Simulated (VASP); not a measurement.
# SnO2 (P4_2/mnm) in VASP: a series of runs

The runs below take SnO2 through single point, with r2SCAN, PBE.

All numbers are computed with VASP 6.6.1; they aren't measurements. Logs are shortened: lines on timing, memory, paths and dates and some standing lists are left out, and cuts for length are marked.

### 1 The cell of the first run

It takes space group P4_2/mnm (No. 136, tetragonal). Conventional cell: a = 4.827 Å, b = 4.827 Å, c = 3.238 Å, α = 90.00°, β = 90.00°, γ = 90.00°. Sn (site symmetry mmm) has 6 O at 2.09 Å within 2.8 Å. O (site symmetry m2m) has 3 Sn at 2.09 Å and 1 O at 2.64 Å within 2.8 Å.

### 2 Single point, r2SCAN

POSCAR

```
SnO2
1.0
    4.8274600288      0.0000000000      0.0000000000
    0.0000000000      4.8274600288      0.0000000000
    0.0000000000      0.0000000000      3.2379533430
Sn O
2 4
Direct
    0.5000000001      0.5000000001      0.5000000000
    0.0000000000      0.0000000000      0.0000000000
    0.1934029000      0.8065971002      0.5000000000
    0.8065971002      0.1934029000      0.5000000000
    0.3065971001      0.3065971001      0.0000000000
    0.6934029002      0.6934029002      0.0000000000
```

INCAR.step1

```
PREC = Accurate
ENCUT = 660
ISMEAR = -1
SIGMA = 0.01
LREAL = F
LASPH = T
NELM = 120
NBANDS = 35
GGA = PE
ALGO = Normal
EDIFF = 1E-5
LWAVE = T
LCHARG = F
GGA_COMPAT = F
```

INCAR.step2

```
PREC = Accurate
ENCUT = 660
EDIFF = 1E-6
ISMEAR = -1
SIGMA = 0.01
LREAL = F
LASPH = T
NELM = 120
ALGO = Normal
ISIF = 2
LWAVE = F
LCHARG = T
METAGGA = R2SCAN
LMIXTAU = T
LELF = T
LVHAR = T
NBANDS = 35
ISTART = 1
GGA_COMPAT = F
```

KPOINTS

```
Automatic mesh
0
Gamma
  6 6 9
```

Potentials or basis: VASP PAW PBE potentials, release 64 (Sn_d, O).

Launch:

```console
$ cat potpaw_PBE.64/Sn_d/POTCAR potpaw_PBE.64/O/POTCAR > POTCAR
$ cp INCAR.step1 INCAR
$ mpirun -np 1 vasp_std > vasp.out
$ cp INCAR.step2 INCAR
$ mpirun -np 1 vasp_std > vasp.out
```

OUTCAR:

```text
PREC = Accurate
   ENCUT = 660
   EDIFF = 1E-6
   ISMEAR = -1
   LREAL = F
   LASPH = T
   NELM = 120
   ISIF = 2
   METAGGA = R2SCAN
   ISTART = 1

 ion  position               nearest neighbor table
   1  0.500  0.500  0.500-   5 2.09   5 2.09   6 2.09   6 2.09   3 2.09   4 2.09
   2  0.000  0.000  0.000-   3 2.09   4 2.09   3 2.09   4 2.09   6 2.09   5 2.09
   3  0.193  0.807  0.500-   2 2.09   2 2.09   1 2.09
   4  0.807  0.193  0.500-   2 2.09   2 2.09   1 2.09
   5  0.307  0.307  0.000-   1 2.09   1 2.09   2 2.09
   6  0.693  0.693  0.000-   1 2.09   1 2.09   2 2.09

  LATTYP: Found a simple tetragonal cell.
 ALAT       =     4.8274600288
 C/A-ratio  =     0.6707364377

  Lattice vectors:

 A1 = (   4.8274600288,   0.0000000000,   0.0000000000)
 A2 = (   0.0000000000,   4.8274600288,   0.0000000000)
 A3 = (   0.0000000000,   0.0000000000,   3.2379533430)

Analysis of symmetry for initial positions (statically):
=====================================================================
 Subroutine PRICEL returns:
 Original cell was already a primitive cell.

 Routine SETGRP: Setting up the symmetry group for a
 simple tetragonal supercell.

 Subroutine GETGRP returns: Found 16 space group operations
 (whereof  8 operations were pure point group operations)
 out of a pool of 16 trial point group operations.

The static configuration has the point symmetry D_2h.
 The point group associated with its full space group is D_4h.

Analysis of symmetry for dynamics (positions and initial velocities):
=====================================================================
 Subroutine PRICEL returns:
 Original cell was already a primitive cell.

 Routine SETGRP: Setting up the symmetry group for a
 simple tetragonal supercell.

 Subroutine GETGRP returns: Found 16 space group operations
 (whereof  8 operations were pure point group operations)
 out of a pool of 16 trial point group operations.

The dynamic configuration has the point symmetry D_2h.
 The point group associated with its full space group is D_4h.

 Subroutine INISYM returns: Found 16 space group operations
 (whereof  8 operations are pure point group operations),
 and found     1 'primitive' translations

----------------------------------------------------------------------------------------

                                     Primitive cell

  volume of cell :      75.4585

  direct lattice vectors                    reciprocal lattice vectors
     4.827460029  0.000000000  0.000000000     0.207148271  0.000000000  0.000000000
     0.000000000  4.827460029  0.000000000     0.000000000  0.207148271  0.000000000
     0.000000000  0.000000000  3.237953343     0.000000000  0.000000000  0.308837063

  length of vectors
     4.827460029  4.827460029  3.237953343     0.207148271  0.207148271  0.308837063

  position of ions in fractional coordinates (direct lattice)
     0.500000000  0.500000000  0.500000000
     0.000000000  0.000000000  0.000000000
     0.193402900  0.806597100  0.500000000
     0.806597100  0.193402900  0.500000000
     0.306597100  0.306597100  0.000000000
     0.693402900  0.693402900  0.000000000

  ion indices of the primitive-cell ions
   primitive index   ion index
                 1           1
                 2           2
                 3           3
                 4           4
                 5           5
                 6           6

----------------------------------------------------------------------------------------

 KPOINTS: Automatic mesh

Automatic generation of k-mesh.
 Grid dimensions read from file:
 generate k-points for:    6    6    9

 Generating k-lattice:

  Cartesian coordinates                     Fractional coordinates (reciprocal lattice)
     0.034524712  0.000000000  0.000000000     0.166666667  0.000000000  0.000000000
     0.000000000  0.034524712  0.000000000     0.000000000  0.166666667  0.000000000
     0.000000000  0.000000000  0.034315229     0.000000000  0.000000000  0.111111111

  Length of vectors
     0.034524712  0.034524712  0.034315229

  Shift w.r.t. Gamma in fractional coordinates (k-lattice)
     0.000000000  0.000000000  0.000000000

 Subroutine IBZKPT returns following result:
 ===========================================

 Found     50 irreducible k-points:

 Following reciprocal coordinates:
            Coordinates               Weight
  0.000000  0.000000  0.000000      1.000000
  0.166667  0.000000  0.000000      4.000000
  0.333333  0.000000  0.000000      4.000000
  0.500000  0.000000  0.000000      2.000000
  0.166667  0.166667  0.000000      4.000000
  0.333333  0.166667  0.000000      8.000000
[... 16 lines left out ...]
  0.333333  0.000000  0.222222      8.000000
  0.500000  0.000000  0.222222      4.000000
 [... further k-points ...]
   k-points           NKPTS =     50   k-points in BZ     NKDIM =     50   number of bands    NBANDS=     35
   number of dos      NEDOS =    301   number of ions     NIONS =      6
   total plane-waves  NPLWV =  44800
   dimension x,y,z NGX =    40 NGY =   40 NGZ =   28
   dimension x,y,z NGXF=    80 NGYF=   80 NGZF=   56
   ions per type =               2   4
   NGX,Y,Z   is equivalent  to a cutoff of  13.78, 13.78, 14.38 a.u.
   NGXF,Y,Z  is equivalent  to a cutoff of  27.55, 27.55, 28.75 a.u.
 SYSTEM =  unknown system
   PREC   = accura    normal or accurate (medium, high low for compatibility)
   ISTART =      1    job   : 0-new  1-cont  2-samecut
   ICHARG =      0    charge: 1-file 2-atom 10-const
   ISPIN  =      1    spin polarized calculation?
   LNONCOLLINEAR =      F non collinear calculations
   LSORBIT =      F    spin-orbit coupling
   LASPH  =      T    aspherical Exc in radial PAW
   ENCUT  =  660.0 eV  48.51 Ry    6.96 a.u.  10.11 10.11  6.78*2*pi/ulx,y,z
   NELM   =    120;   NELMIN=  2; NELMDL=  0     # of ELM steps
   EDIFF  = 0.1E-05   stopping-criterion for ELM
   LREAL  =      F    real-space projection
   EDIFFG = 0.1E-04   stopping-criterion for IOM
   NSW    =      0    number of steps for IOM
   IBRION =     -1    ionic relax: 0-MD 1-quasi-New 2-CG
   NFREE  =      0    steps in history (QN), initial steepest desc. (CG)
   ISIF   =      2    stress and relaxation
   ISYM   =      2    0-nonsym 1-usesym 2-fastsym
   POTIM  = 0.5000    time-step for ionic-motion
   TEBEG  =    0.0;   TEEND  =   0.0 temperature during run
   PSTRESS=    0.0 pullay stress
   NELECT =      52.0000    total number of electrons
   NUPDOWN=      -1.0000    fix difference up-down
   EMIN   =  10.00;   EMAX   =-10.00  energy-range for DOS
   EFERMI =   0.00;   METHOD = LEGACY
   ISMEAR =    -1;   SIGMA  =   0.01  broadening in eV -4-tet -1-fermi 0-gaus
   EFERMI_NEDOS =   21; number of points for ismear=-14 and -15
   IALGO  =     38    algorithm
   IMIX   =      4    mixing-type and parameters
     AMIX     =   0.40;   BMIX     =  1.00
     AMIX_MAG =   1.60;   BMIX_MAG =  1.00
  volume/ion in A,a.u.               =      12.58        84.87
  Fermi-wavevector in a.u.,A,eV,Ry     =   1.446017  2.732575 28.449294  2.090964
  Thomas-Fermi vector in A             =   2.564133
   LORBIT       =      0    0 simple, 1 ext, 2 COOP (PROOUT), +10 PAW based schemes
   METAGGA = R2SCAN    functional components
   LHFCALC =     F    Hartree Fock is set to
   AEXX    =    0.0000 exact exchange contribution
   IVDW    =     0    specifies the selected vdW correction
   LEPSILON=     F    determine dielectric tensor
   LRPA    =     F    only Hartree local field effects (RPA)
 non-spin polarized calculation
  energy-cutoff  :      660.00
  volume of cell :       75.46
 maximum number of plane-waves:      2928
   NGX = 21   NGY = 21   NGZ = 13

 number of electron      52.0000001 magnetization

 Free energy of the ion-electron system (eV)
  ---------------------------------------------------
  ext. energy  EPLUGINS =         0.00000000
  ---------------------------------------------------
  free energy    TOTEN  =       -84.60476550 eV

  energy without entropy =      -84.60476550  energy(sigma->0) =      -84.60476550

 E-fermi :   5.2854     XC(G=0): -11.7407

 val. band max:        5.0997789376   @ k =   0.0000   0.0000   0.0000
 cond. band min:       6.4507581371   @ k =   0.0000   0.0000   0.0000
 fundamental gap:      1.3509791994
 Fermi energy:         5.2853831870

 k-point     1 :       0.0000    0.0000    0.0000
  band No.  band energies     occupation
      1     -16.5687      2.00000
      2     -15.7616      2.00000
      3     -15.5235      2.00000
      4     -15.5235      2.00000
      5     -15.5055      2.00000
      6     -15.4449      2.00000
[... 27 lines left out ...]
     34      17.6559      0.00000
     35      18.2028      0.00000

 k-point     2 :       0.1667    0.0000    0.0000
  band No.  band energies     occupation
      1     -16.5262      2.00000
      2     -15.8173      2.00000
      3     -15.5222      2.00000
      4     -15.5222      2.00000
      5     -15.5062      2.00000
      6     -15.4760      2.00000
[... 27 lines left out ...]
     34      17.6794      0.00000
     35      18.1721      0.00000

 k-point     3 :       0.3333    0.0000    0.0000
  band No.  band energies     occupation
      1     -16.4022      2.00000
      2     -15.9902      2.00000
      3     -15.5195      2.00000
      4     -15.5194      2.00000
      5     -15.5083      2.00000
      6     -15.5059      2.00000
[... 27 lines left out ...]
     34      17.8617      0.00000
     35      18.1425      0.00000
[... 723 lines left out ...]
 k-point    23 :       0.3333    0.0000    0.2222
  band No.  band energies     occupation
      1     -16.2989      2.00000
      2     -16.1069      2.00000
      3     -15.8158      2.00000
      4     -15.6234      2.00000
      5     -15.4279      2.00000
      6     -15.4236      2.00000
[... 27 lines left out ...]
     34      17.9716      0.00000
     35      18.1183      0.00000

 k-point    24 :       0.5000    0.0000    0.2222
  band No.  band energies     occupation
      1     -16.2183      2.00000
      2     -16.2183      2.00000
      3     -15.7152      2.00000
      4     -15.7152      2.00000
      5     -15.4228      2.00000
      6     -15.4228      2.00000
[... 27 lines left out ...]
     34      18.1142      0.00000
     35      18.2859      0.00000

 [... further k-points ...]

------------------------ aborting loop because EDIFF is reached ----------------------------------------

  FORCE on cell =-STRESS in cart. coord.  units (eV):
  Direction    XX          YY          ZZ          XY          YZ          ZX
  --------------------------------------------------------------------------------------
  -------------------------------------------------------------------------------------
  Total       -3.0782038     -3.0782038     -3.5778251      0.0000000      0.0000000      0.0000000
  in kB      -65.3581873    -65.3581873    -75.9664322      0.0000000      0.0000000      0.0000000
  external PRESSURE =     -68.8942689 kB  Pullay stress =       0.0000000 kB

 VOLUME and BASIS-vectors are now :
 -----------------------------------------------------------------------------
  energy-cutoff  :      660.00
  volume of cell :       75.46
      direct lattice vectors                 reciprocal lattice vectors
     4.827460029  0.000000000  0.000000000     0.207148271  0.000000000  0.000000000
     0.000000000  4.827460029  0.000000000     0.000000000  0.207148271  0.000000000
     0.000000000  0.000000000  3.237953343     0.000000000  0.000000000  0.308837063

 POSITION                                       TOTAL-FORCE (eV/Angst)
 -----------------------------------------------------------------------------------
      2.41373      2.41373      1.61898         0.000000     -0.000000      0.000000
      0.00000      0.00000      0.00000         0.000000     -0.000000      0.000000
      0.93364      3.89382      1.61898        -0.006471      0.006471      0.000000
      3.89382      0.93364      1.61898         0.006471     -0.006471     -0.000000
      1.48009      1.48009      0.00000         0.006471      0.006471      0.000000
      3.34737      3.34737      0.00000        -0.006471     -0.006471     -0.000000
 -----------------------------------------------------------------------------------
    total drift:                               -0.000003     -0.000003     -0.000000

  FREE ENERGIE OF THE ION-ELECTRON SYSTEM (eV)
  ---------------------------------------------------
  free  energy   TOTEN  =       -84.6047654999 eV

  energy  without entropy=      -84.6047654999  energy(sigma->0) =      -84.60476550
```

It took 9.1 min on 1 thread of Oxide Virtual Turin-like, shared host; peak memory 0.28 GiB.

Results:

| Item | Value |
| --- | --- |
| Free energy | -84.6048 eV |
| Pressure | -6.9 GPa |
| Largest force | 0.009 eV/Å |
| Band gap on the k mesh | 1.35 eV |

Forces in eV/Å, atoms in the order of the input:
```
Sn   0.000  0.000  0.000
Sn   0.000  0.000  0.000
O   -0.006  0.006  0.000
O    0.006 -0.006  0.000
O    0.006  0.006  0.000
O   -0.006 -0.006  0.000
```

Caveat: the cell stands under tension; the PAW data sets were made with another functional, which shifts forces and pressure a little; spin-orbit coupling is left out, which moves the levels of the heavy elements.

[end of part 1 of 2]
